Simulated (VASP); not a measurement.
Here is a VASP 6.6.1 calculation.

Contents of INCAR:

```
SYSTEM = W
PREC = Accurate
ENCUT = 500
EDIFF = 1E-6
ISMEAR = -1
SIGMA = 0.05
LREAL = .FALSE.
LASPH = .TRUE.
NELM = 120
ALGO = Normal
ISIF = 2
LWAVE = .FALSE.
LCHARG = .FALSE.
GGA = PE
NBANDS = 13
GGA_COMPAT = .FALSE.
```

File KPOINTS:

```
regular mesh
0
G
  16 16 16
  0 0 0
```

POSCAR

```
W
1.0
    0.0000000000      1.9879648432      2.0182384195
    1.9879648432      0.0000000000      2.0182384195
    1.9879648432      1.9879648432      0.0000000000
W
1
Direct
    0.0000000000      0.0000000000      0.0000000000
```

Potentials or basis: VASP PAW PBE potentials, release 64 (W_sv).

Run with:

```sh
$ cat potpaw_PBE.64/W_sv/POTCAR > POTCAR
$ mpirun -np 1 vasp_std > vasp.out
```

Estimate the band gap on the k mesh.

zero (bands 7 and 8 overlap by 3.83 eV).

What does it give for the pressure?

9.7 GPa.

Stress tensor (GPa, compression positive):
```
 8.09  0.00  0.00
 0.00  8.09  0.00
 0.00  0.00 13.01
```

Caveat: the cell differs from its parent crystal (x and y stretched by -1.5 %, z held); the cell stands under pressure; spin-orbit coupling is left out, which moves the levels of the heavy elements.

Timing: the PBE single point behind this needed 62 s of wall time on one MPI rank of Intel Xeon 8481C. The host was shared with other jobs.
